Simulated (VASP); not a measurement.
# WS2 (P6_3/mmc) in VASP: a series of runs

WS2 is run at these levels: PBE, r2SCAN; tasks: single point.

Program: VASP 6.6.1. These are calculated values, not measurements. Logs are shortened: lines on timing, memory, paths and dates and some standing lists are left out, and cuts for length are marked.

## 1. The cell of the first run

Symmetry: P6_3/mmc, No. 194, hexagonal system. Conventional cell: a = 3.265 Å, b = 3.265 Å, c = 12.866 Å, α = 90.00°, β = 90.00°, γ = 120.00°. Within 3.3 Å of W (site symmetry -6m2) lie 6 S at 2.43 Å and 6 W at 3.27 Å. Within 3.3 Å of S (site symmetry 3m) lie 3 W at 2.43 Å and 7 S at 3.07 to 3.27 Å.

## 2. Single point, PBE (strain +3.0%)

Contents of INCAR:

```
SYSTEM = WS2
PREC = Accurate
ENCUT = 520
EDIFF = 1E-6
ISMEAR = -1
SIGMA = 0.02
LREAL = .FALSE.
LASPH = .TRUE.
NELM = 80
ALGO = Normal
ISIF = 2
LWAVE = .FALSE.
LCHARG = .TRUE.
GGA = PE
LELF = .TRUE.
LVHAR = .TRUE.
NBANDS = 35
```

Contents of KPOINTS:

```
Automatic mesh
0
G
  12 12 2
  0 0 0
```

Contents of POSCAR:

```
WS2
1.0
    3.2650446822      0.0000000000      0.0000000000
   -1.6325223411      2.8276116393      0.0000000000
    0.0000000000      0.0000000000     12.8658026690
W S
2 4
Direct
    0.3333333333      0.6666666667      0.2500000000
    0.6666666667      0.3333333333      0.7500000000
    0.6666666667      0.3333333333      0.3692634063
    0.6666666667      0.3333333333      0.1307365937
    0.3333333333      0.6666666667      0.8692634063
    0.3333333333      0.6666666667      0.6307365937
```

Potentials or basis: VASP PAW PBE potentials, release 64 (W_sv, S).

On the command line:

```console
> cat potpaw_PBE.64/W_sv/POTCAR potpaw_PBE.64/S/POTCAR > POTCAR
> mpirun -np 1 vasp_std > vasp.out
```

OUTCAR:

```text
SYSTEM = WS2
   PREC = Accurate
   ENCUT = 520
   EDIFF = 1E-6
   ISMEAR = -1
   LREAL = .FALSE.
   LASPH = .TRUE.
   NELM = 80
   ISIF = 2
   GGA = PE

 ion  position               nearest neighbor table
   1  0.333  0.667  0.250-   3 2.43   4 2.43   3 2.43   4 2.43   3 2.43   4 2.43
   2  0.667  0.333  0.750-   5 2.43   6 2.43   5 2.43   6 2.43   5 2.43   6 2.43
   3  0.667  0.333  0.369-   1 2.43   1 2.43   1 2.43
   4  0.667  0.333  0.131-   1 2.43   1 2.43   1 2.43
   5  0.333  0.667  0.869-   2 2.43   2 2.43   2 2.43
   6  0.333  0.667  0.631-   2 2.43   2 2.43   2 2.43

  LATTYP: Found a hexagonal cell.
 ALAT       =     3.2650446822
 C/A-ratio  =     3.9404675652

  Lattice vectors:

 A1 = (   3.2650446822,   0.0000000000,   0.0000000000)
 A2 = (  -1.6325223411,   2.8276116393,   0.0000000000)
 A3 = (   0.0000000000,   0.0000000000,  12.8658026690)

Analysis of symmetry for initial positions (statically):
=====================================================================
 Subroutine PRICEL returns:
 Original cell was already a primitive cell.

 Routine SETGRP: Setting up the symmetry group for a
 hexagonal supercell.

 Subroutine GETGRP returns: Found 24 space group operations
 (whereof 12 operations were pure point group operations)
 out of a pool of 24 trial point group operations.

The static configuration has the point symmetry D_3d.
 The point group associated with its full space group is D_6h.

Analysis of symmetry for dynamics (positions and initial velocities):
=====================================================================
 Subroutine PRICEL returns:
 Original cell was already a primitive cell.

 Routine SETGRP: Setting up the symmetry group for a
 hexagonal supercell.

 Subroutine GETGRP returns: Found 24 space group operations
 (whereof 12 operations were pure point group operations)
 out of a pool of 24 trial point group operations.

The dynamic configuration has the point symmetry D_3d.
 The point group associated with its full space group is D_6h.

 Subroutine INISYM returns: Found 24 space group operations
 (whereof 12 operations are pure point group operations),
 and found     1 'primitive' translations

----------------------------------------------------------------------------------------

[... 99 lines left out ...]
   NELM   =     80;   NELMIN=  2; NELMDL= -5     # of ELM steps
   EDIFF  = 0.1E-05   stopping-criterion for ELM
   LREAL  =      F    real-space projection
   EDIFFG = 0.1E-04   stopping-criterion for IOM
   NSW    =      0    number of steps for IOM
   IBRION =     -1    ionic relax: 0-MD 1-quasi-New 2-CG
   NFREE  =      0    steps in history (QN), initial steepest desc. (CG)
   ISIF   =      2    stress and relaxation
   ISYM   =      2    0-nonsym 1-usesym 2-fastsym
   POTIM  = 0.5000    time-step for ionic-motion
   TEBEG  =    0.0;   TEEND  =   0.0 temperature during run
   PSTRESS=    0.0 pullay stress
   NELECT =      52.0000    total number of electrons
   NUPDOWN=      -1.0000    fix difference up-down
   EMIN   =  10.00;   EMAX   =-10.00  energy-range for DOS
   EFERMI =   0.00;   METHOD = LEGACY
   ISMEAR =    -1;   SIGMA  =   0.02  broadening in eV -4-tet -1-fermi 0-gaus
   EFERMI_NEDOS =   21; number of points for ismear=-14 and -15
   IALGO  =     38    algorithm
   IMIX   =      4    mixing-type and parameters
     AMIX     =   0.40;   BMIX     =  1.00
     AMIX_MAG =   1.60;   BMIX_MAG =  1.00
  volume/ion in A,a.u.               =      19.80       133.60
  Fermi-wavevector in a.u.,A,eV,Ry     =   1.243066  2.349053 21.023884  1.545212
  Thomas-Fermi vector in A             =   2.377393
   LORBIT       =      0    0 simple, 1 ext, 2 COOP (PROOUT), +10 PAW based schemes
   GGA     = PE    functional components
   LHFCALC =     F    Hartree Fock is set to
   AEXX    =    0.0000 exact exchange contribution
   IVDW    =     0    specifies the selected vdW correction
   LEPSILON=     F    determine dielectric tensor
   LRPA    =     F    only Hartree local field effects (RPA)
 non-spin polarized calculation
  energy-cutoff  :      520.00
  volume of cell :      118.78
 maximum number of plane-waves:      3232
   NGX = 13   NGY = 13   NGZ = 47

 number of electron      51.9999995 magnetization

 Free energy of the ion-electron system (eV)
  ---------------------------------------------------
  ext. energy  EPLUGINS =         0.00000000
  ---------------------------------------------------
  free energy    TOTEN  =       -47.22160481 eV

  energy without entropy =      -47.22160481  energy(sigma->0) =      -47.22160481

 E-fermi :   6.6110     XC(G=0): -10.2779

 val. band max:        6.2674878088   @ k =   0.0000   0.0000   0.0000
 cond. band min:       7.0032022658   @ k =   0.3333   0.3333   0.0000
 fundamental gap:      0.7357144571
 Fermi energy:         6.6110025582

 k-point     1 :       0.0000    0.0000    0.0000
  band No.  band energies     occupation
      1     -68.5623      2.00000
      2     -68.5622      2.00000
      3     -32.7415      2.00000
      4     -32.7415      2.00000
      5     -32.6754      2.00000
      6     -32.6754      2.00000
[... 901 lines left out ...]
     34       9.8756      0.00000
     35      12.0495      0.00000

 [... further k-points ...]

------------------------ aborting loop because EDIFF is reached ----------------------------------------

  FORCE on cell =-STRESS in cart. coord.  units (eV):
  Direction    XX          YY          ZZ          XY          YZ          ZX
  --------------------------------------------------------------------------------------
  -------------------------------------------------------------------------------------
  Total       -3.9800269     -3.9800269      1.6911083      0.0000000      0.0000000      0.0000000
  in kB      -53.6847352    -53.6847352     22.8105746      0.0000000      0.0000000      0.0000000
  external PRESSURE =     -28.1862986 kB  Pullay stress =       0.0000000 kB

 VOLUME and BASIS-vectors are now :
 -----------------------------------------------------------------------------
  energy-cutoff  :      520.00
  volume of cell :      118.78
      direct lattice vectors                 reciprocal lattice vectors
     3.265044682  0.000000000  0.000000000     0.306274522  0.176827678  0.000000000
    -1.632522341  2.827611639  0.000000000     0.000000000  0.353655356  0.000000000
     0.000000000  0.000000000 12.865802669     0.000000000  0.000000000  0.077725427

 POSITION                                       TOTAL-FORCE (eV/Angst)
 -----------------------------------------------------------------------------------
     -0.00000      1.88507      3.21645        -0.000000      0.000000      0.000000
      1.63252      0.94254      9.64935         0.000000     -0.000000      0.000000
      1.63252      0.94254      4.75087        -0.000000     -0.000000      0.160270
      1.63252      0.94254      1.68203        -0.000000     -0.000000     -0.160270
     -0.00000      1.88507     11.18377         0.000000      0.000000      0.160270
     -0.00000      1.88507      8.11493         0.000000      0.000000     -0.160270
 -----------------------------------------------------------------------------------
    total drift:                               -0.000000      0.000000     -0.000000

  FREE ENERGIE OF THE ION-ELECTRON SYSTEM (eV)
  ---------------------------------------------------
  free  energy   TOTEN  =       -47.2216048137 eV

  energy  without entropy=      -47.2216048136  energy(sigma->0) =      -47.22160481
```

OSZICAR:

```text
N       E                     dE             d eps       ncg     rms          rms(c)
DAV:   1     0.501984327763E+03    0.50198E+03   -0.28321E+04  2956   0.146E+03
DAV:   2    -0.177388318768E+02   -0.51972E+03   -0.50130E+03  3110   0.396E+02
DAV:   3    -0.493711440141E+02   -0.31632E+02   -0.31104E+02  3319   0.934E+01
DAV:   4    -0.501941668859E+02   -0.82302E+00   -0.81891E+00  3207   0.157E+01
DAV:   5    -0.502138795609E+02   -0.19713E-01   -0.19697E-01  3269   0.251E+00    0.348E+01
DAV:   6    -0.475777980128E+02    0.26361E+01   -0.99474E+00  2984   0.205E+01    0.150E+01
DAV:   7    -0.473402812594E+02    0.23752E+00   -0.23763E+00  2932   0.834E+00    0.659E+00
DAV:   8    -0.472213783402E+02    0.11890E+00   -0.33024E-01  3096   0.391E+00    0.176E+00
DAV:   9    -0.472229953194E+02   -0.16170E-02   -0.36436E-02  3256   0.101E+00    0.877E-01
DAV:  10    -0.472218460733E+02    0.11492E-02   -0.16247E-02  3109   0.798E-01    0.306E-01
DAV:  11    -0.472215662383E+02    0.27983E-03   -0.28982E-03  2902   0.310E-01    0.161E-01
DAV:  12    -0.472215591255E+02    0.71128E-05   -0.12932E-04  3170   0.675E-02    0.394E-02
DAV:  13    -0.472216010826E+02   -0.41957E-04   -0.32303E-05  2930   0.318E-02    0.445E-02
DAV:  14    -0.472216042893E+02   -0.32068E-05   -0.13215E-05  2648   0.207E-02    0.168E-02
DAV:  15    -0.472216048137E+02   -0.52440E-06   -0.28158E-06  2791   0.100E-02
   1 F= -.47221605E+02 E0= -.47221605E+02  d E =-.156460E-09
```

Wall time 56 s (1 thread of Intel Xeon 6975P-C (Granite Rapids), shared host); peak memory 0.28 GiB.

What came out:

| Quantity | Value |
| --- | --- |
| Free energy | -47.2216 eV |
| Pressure | -2.8 GPa |
| Largest force | 0.160 eV/Å |
| Band gap on the k mesh | 0.74 eV (least direct gap 1.45 eV) |

Forces on the atoms (eV/Å):
```
W    0.000  0.000  0.000
W    0.000  0.000  0.000
S    0.000  0.000  0.160
S    0.000  0.000 -0.160
S    0.000  0.000  0.160
S    0.000  0.000 -0.160
```

Stress tensor (GPa, compression positive):
```
-5.37  0.00  0.00
 0.00 -5.37  0.00
 0.00  0.00  2.28
```

Levels at points of the mesh, in eV from the valence-band top:
| k point | band 22 | band 23 | band 24 | band 25 | band 26 | band 27 | band 28 | band 29 | band 30 | band 31 |
| --- | --- | --- | --- | --- | --- | --- | --- | --- | --- | --- |
| (0.00, 0.00, 0.00) | -2.53 | -2.53 | -1.63 | -0.78 | 0.00 | 1.99 | 1.99 | 1.99 | 1.99 | 2.20 |
| (0.50, 0.00, 0.00) | -2.56 | -2.28 | -2.18 | -1.63 | -1.50 | 1.78 | 1.80 | 2.21 | 2.28 | 3.03 |
| (0.00, 0.00, 0.50) | -2.55 | -2.55 | -2.55 | -0.24 | -0.24 | 1.99 | 1.99 | 1.99 | 1.99 | 2.25 |
| (0.50, 0.00, 0.50) | -2.62 | -2.23 | -2.23 | -1.56 | -1.56 | 1.79 | 1.79 | 2.25 | 2.25 | 3.27 |

Caveat: the cell differs from its parent crystal (strain +3.0%); the stress differs along the axes, from -5 to 2 GPa; spin-orbit coupling is left out, which moves the levels of the heavy elements; this functional lacks dispersion, which binds layers or chains, so the pressure and a relaxed spacing across them are unreliable. A k mesh can miss the band edges.

## 3. Single point, PBE (strain +4.0%)

Contents of INCAR:

```
PREC = Accurate ; ENCUT = 520
EDIFF = 1E-6 ; ISMEAR = -1
SIGMA = 0.02 ; LREAL = F
LASPH = T ; NELM = 80
ALGO = Normal ; ISIF = 2
LWAVE = F ; LCHARG = T
GGA = PE ; LELF = T
LVHAR = T ; NBANDS = 35
```

Contents of KPOINTS:

```
regular mesh
0
Gamma
  12 12 2
```

Contents of POSCAR:

```
WS2
1.0
    3.2967441451      0.0000000000      0.0000000000
   -1.6483720725      2.8550641795      0.0000000000
    0.0000000000      0.0000000000     12.9907133746
W S
2 4
Direct
    0.3333333333      0.6666666667      0.2500000000
    0.6666666667      0.3333333333      0.7500000000
    0.6666666667      0.3333333333      0.3674047380
    0.6666666667      0.3333333333      0.1325952620
    0.3333333333      0.6666666667      0.8674047380
    0.3333333333      0.6666666667      0.6325952620
```

Potentials or basis: VASP PAW PBE potentials, release 64 (W_sv, S).

On the command line:

```console
> cat potpaw_PBE.64/W_sv/POTCAR potpaw_PBE.64/S/POTCAR > POTCAR
> mpirun -np 1 vasp_std > vasp.out
```

OUTCAR:

```text
PREC = Accurate
   ENCUT = 520
   EDIFF = 1E-6
   ISMEAR = -1
   LREAL = F
   LASPH = T
   NELM = 80
   ISIF = 2
   GGA = PE

 ion  position               nearest neighbor table
   1  0.333  0.667  0.250-   3 2.44   4 2.44   3 2.44   4 2.44   3 2.44   4 2.44
   2  0.667  0.333  0.750-   5 2.44   6 2.44   5 2.44   6 2.44   5 2.44   6 2.44
   3  0.667  0.333  0.367-   1 2.44   1 2.44   1 2.44
   4  0.667  0.333  0.133-   1 2.44   1 2.44   1 2.44
   5  0.333  0.667  0.867-   2 2.44   2 2.44   2 2.44
   6  0.333  0.667  0.633-   2 2.44   2 2.44   2 2.44

  LATTYP: Found a hexagonal cell.
 ALAT       =     3.2967441451
 C/A-ratio  =     3.9404675652

  Lattice vectors:

 A1 = (   3.2967441451,   0.0000000000,   0.0000000000)
 A2 = (  -1.6483720725,   2.8550641795,   0.0000000000)
 A3 = (   0.0000000000,   0.0000000000,  12.9907133746)

Analysis of symmetry for initial positions (statically):
=====================================================================
 Subroutine PRICEL returns:
 Original cell was already a primitive cell.

 Routine SETGRP: Setting up the symmetry group for a
 hexagonal supercell.

 Subroutine GETGRP returns: Found 24 space group operations
 (whereof 12 operations were pure point group operations)
 out of a pool of 24 trial point group operations.

The static configuration has the point symmetry D_3d.
 The point group associated with its full space group is D_6h.

Analysis of symmetry for dynamics (positions and initial velocities):
=====================================================================
 Subroutine PRICEL returns:
 Original cell was already a primitive cell.

 Routine SETGRP: Setting up the symmetry group for a
 hexagonal supercell.

 Subroutine GETGRP returns: Found 24 space group operations
 (whereof 12 operations were pure point group operations)
[... 129 lines left out ...]
   IMIX   =      4    mixing-type and parameters
     AMIX     =   0.40;   BMIX     =  1.00
     AMIX_MAG =   1.60;   BMIX_MAG =  1.00
  volume/ion in A,a.u.               =      20.38       137.52
  Fermi-wavevector in a.u.,A,eV,Ry     =   1.231113  2.326466 20.621522  1.515639
  Thomas-Fermi vector in A             =   2.365935
   LORBIT       =      0    0 simple, 1 ext, 2 COOP (PROOUT), +10 PAW based schemes
   GGA     = PE    functional components
   LHFCALC =     F    Hartree Fock is set to
   AEXX    =    0.0000 exact exchange contribution
   IVDW    =     0    specifies the selected vdW correction
   LEPSILON=     F    determine dielectric tensor
   LRPA    =     F    only Hartree local field effects (RPA)
 non-spin polarized calculation
  energy-cutoff  :      520.00
  volume of cell :      122.27
 maximum number of plane-waves:      3326
 NGX is ok and might be reduce to    28

 number of electron      51.9999997 magnetization

 Free energy of the ion-electron system (eV)
  ---------------------------------------------------
  ext. energy  EPLUGINS =         0.00000000
  ---------------------------------------------------
  free energy    TOTEN  =       -47.12879539 eV

  energy without entropy =      -47.12879539  energy(sigma->0) =      -47.12879539

 E-fermi :   6.2538     XC(G=0): -10.1076

 val. band max:        5.9818343943   @ k =   0.0000   0.0000   0.0000
 cond. band min:       6.5668657751   @ k =   0.3333   0.3333   0.0000
 fundamental gap:      0.5850313808
 Fermi energy:         6.2538044730

 k-point     1 :       0.0000    0.0000    0.0000
  band No.  band energies     occupation
      1     -68.9180      2.00000
      2     -68.9180      2.00000
      3     -33.0767      2.00000
      4     -33.0766      2.00000
      5     -33.0369      2.00000
      6     -33.0369      2.00000
[... 901 lines left out ...]
     34       9.4926      0.00000
     35      11.6786      0.00000

 [... further k-points ...]

------------------------ aborting loop because EDIFF is reached ----------------------------------------

  FORCE on cell =-STRESS in cart. coord.  units (eV):
  Direction    XX          YY          ZZ          XY          YZ          ZX
  --------------------------------------------------------------------------------------
  -------------------------------------------------------------------------------------
  Total       -5.7669544     -5.7669544      1.4438948     -0.0000000      0.0000000      0.0000000
  in kB      -75.5653985    -75.5653985     18.9196031     -0.0000000      0.0000000      0.0000000
  external PRESSURE =     -44.0703979 kB  Pullay stress =       0.0000000 kB

 VOLUME and BASIS-vectors are now :
 -----------------------------------------------------------------------------
  energy-cutoff  :      520.00
  volume of cell :      122.27
      direct lattice vectors                 reciprocal lattice vectors
     3.296744145  0.000000000  0.000000000     0.303329575  0.175127412  0.000000000
    -1.648372072  2.855064179  0.000000000     0.000000000  0.350254823  0.000000000
     0.000000000  0.000000000 12.990713375     0.000000000  0.000000000  0.076978067

 POSITION                                       TOTAL-FORCE (eV/Angst)
 -----------------------------------------------------------------------------------
     -0.00000      1.90338      3.24768        -0.000000      0.000000      0.000000
      1.64837      0.95169      9.74304         0.000000     -0.000000      0.000000
      1.64837      0.95169      4.77285        -0.000000      0.000000      0.151119
      1.64837      0.95169      1.72251         0.000000     -0.000000     -0.151119
     -0.00000      1.90338     11.26821        -0.000000      0.000000      0.151119
     -0.00000      1.90338      8.21786        -0.000000      0.000000     -0.151119
 -----------------------------------------------------------------------------------
    total drift:                                0.000000     -0.000000      0.000000

  FREE ENERGIE OF THE ION-ELECTRON SYSTEM (eV)
  ---------------------------------------------------
  free  energy   TOTEN  =       -47.1287953931 eV

  energy  without entropy=      -47.1287953877  energy(sigma->0) =      -47.12879539
```

stdout:

```text
POSCAR found type information on POSCAR W S
 POSCAR found :  2 types and       6 ions
 scaLAPACK will be used
 LDA part: xc-table for (Slater+PW92), standard interpolation
 POSCAR, INCAR and KPOINTS ok, starting setup
 FFT: planning ... GRIDC
 FFT: planning ... GRID_SOFT
 FFT: planning ... GRID
 WAVECAR not read
 entering main loop
```

It took 85 s on 1 thread of Intel Xeon 6975P-C (Granite Rapids), shared host; peak memory 0.32 GiB.

What came out:

* Free energy: -47.1288 eV
* Pressure: -4.4 GPa
* Largest force: 0.151 eV/Å
* Band gap on the k mesh: 0.59 eV (least direct gap 1.36 eV)

Forces in eV/Å, atoms in the order of the input:
```
W    0.000  0.000  0.000
W    0.000  0.000  0.000
S    0.000  0.000  0.151
S    0.000  0.000 -0.151
S    0.000  0.000  0.151
S    0.000  0.000 -0.151
```

Levels at points of the mesh, in eV from the valence-band top:
| k point | band 22 | band 23 | band 24 | band 25 | band 26 | band 27 | band 28 | band 29 | band 30 | band 31 |
| --- | --- | --- | --- | --- | --- | --- | --- | --- | --- | --- |
| (0.00, 0.00, 0.00) | -2.62 | -2.62 | -1.64 | -0.69 | 0.00 | 1.89 | 1.89 | 1.89 | 1.89 | 2.13 |
| (0.50, 0.00, 0.00) | -2.51 | -2.37 | -2.29 | -1.62 | -1.50 | 1.63 | 1.65 | 2.04 | 2.09 | 2.98 |
| (0.00, 0.00, 0.50) | -2.63 | -2.47 | -2.47 | -0.22 | -0.22 | 1.89 | 1.89 | 1.89 | 1.89 | 2.18 |
| (0.50, 0.00, 0.50) | -2.56 | -2.33 | -2.33 | -1.56 | -1.56 | 1.64 | 1.64 | 2.07 | 2.07 | 3.20 |

Caveat: the cell differs from its parent crystal (strain +4.0%); the stress differs along the axes, from -8 to 2 GPa; spin-orbit coupling is left out, which moves the levels of the heavy elements; this functional lacks dispersion, which binds layers or chains, so the pressure and a relaxed spacing across them are unreliable. A k mesh can miss the band edges.

(Continued in part 2 of 2.)
